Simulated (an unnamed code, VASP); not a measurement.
**Two plane-wave programs on Ta2Si**

Contents of POSCAR:

```
Ta2Si
1.0
   -3.0841136445      3.0841136445      2.3227260333
    3.0841136445     -3.0841136445      2.3227260333
    3.0841136445      3.0841136445     -2.3227260333
Ta Si
4 2
Direct
    0.6635845217      0.8364154783      0.5000000000
    0.8364154783      0.3364154783      0.1728309566
    0.3364154783      0.1635845217      0.5000000000
    0.1635845217      0.6635845217      0.8271690434
    0.2500000000      0.2500000000      0.0000000000
    0.7500000000      0.7500000000      0.0000000000
```

The input INCAR.step1:

```
SYSTEM = Ta2Si
PREC = Accurate
ENCUT = 520
ISMEAR = 0
SIGMA = 0.15
LREAL = .False.
LASPH = .True.
NELM = 60
NBANDS = 35
GGA = PE
ALGO = Normal
EDIFF = 1E-4
LWAVE = .True.
LCHARG = .False.
```

File INCAR.step2:

```
SYSTEM = Ta2Si
PREC = Accurate
ENCUT = 520
EDIFF = 1E-7
ISMEAR = 0
SIGMA = 0.15
LREAL = .False.
LASPH = .True.
NELM = 60
ALGO = Normal
ISIF = 2
LWAVE = .False.
LCHARG = .True.
METAGGA = R2SCAN
LMIXTAU = .True.
LELF = .True.
LVHAR = .True.
NBANDS = 35
ISTART = 1
```

KPOINTS

```
regular mesh
0
Gamma
  12 12 12
  0 0 0
```

Input for the unnamed code:

```yaml
crystal:
  lattice:
    - [-3.0841136445, 3.0841136445, 2.3227260333]
    - [3.0841136445, -3.0841136445, 2.3227260333]
    - [3.0841136445, 3.0841136445, -2.3227260333]
  atoms:
    - { symbol: Ta, position: [0.6635845217, 0.8364154783, 0.5] }
    - { symbol: Ta, position: [0.8364154783, 0.3364154783, 0.1728309566] }
    - { symbol: Ta, position: [0.3364154783, 0.1635845217, 0.5] }
    - { symbol: Ta, position: [0.1635845217, 0.6635845217, 0.8271690434] }
    - { symbol: Si, position: [0.25, 0.25, 0.0] }
    - { symbol: Si, position: [0.75, 0.75, 0.0] }
basis:
  ecutwfc: 500
kpoints:
  mp_grid: { grid: [12, 12, 12] }
hamiltonian:
  xc: r2scan
scf:
  occupations: { method: gaussian, width: 0.15 }
output:
  forces: true
  stress: true
  eigenvalues: true
```

Change from the starting cell: strain +0.000 along x and y, -0.080 along z, atoms carried along.

Alike in both runs: task single point; functional r2SCAN; k mesh 12 × 12 × 12; occupations gaussian, width 0.15 eV; no spin polarisation.

|  | VASP | unnamed code |
| --- | --- | --- |
| version | VASP 6.6.1 | unnamed code |
| potentials or method | VASP PAW PBE potentials, release 64 (Ta_pv, Si) | scalar-relativistic, plane waves, PAW |
| plane-wave cutoff (eV) | 520 | 500 |
| valence electrons in the cell | 52 | 60 |

```tsv
	VASP	unnamed code	unnamed code less VASP
gap on the k mesh at the Fermi level (eV)	none	none	-
pressure (GPa)	24.4	23.7	-0.65
traceless stress, the component that is largest in VASP (GPa)	17.93	18.02	+0.087
rms of the force components (eV/Å)	0.166	0.168	+0.0024
```

VASP's potentials were made for PBE, not for r2SCAN. Atom by atom the forces differ by 0.002 eV/Å (rms over components). A gap of «none» marks a metal or a gap that the smearing closes. VASP's potentials hold 52 valence electrons a cell and the unnamed code's 60, so a difference there can come from the potentials and not from the codes.

Neither program's run includes spin-orbit coupling.

Run times:

- unnamed code: 15 s of wall time on 2 threads of a virtual AMD Turin (Zen 5), started by `dft run input.yaml --threads 2 --pin off --max-ram 5120MiB --backend cpu --events-out ev --progress --plain --runs-dir out`.

Each time is that of a single run on a shared host, so it is rough. A time includes anything else that the run computed. The unnamed code was a development build.
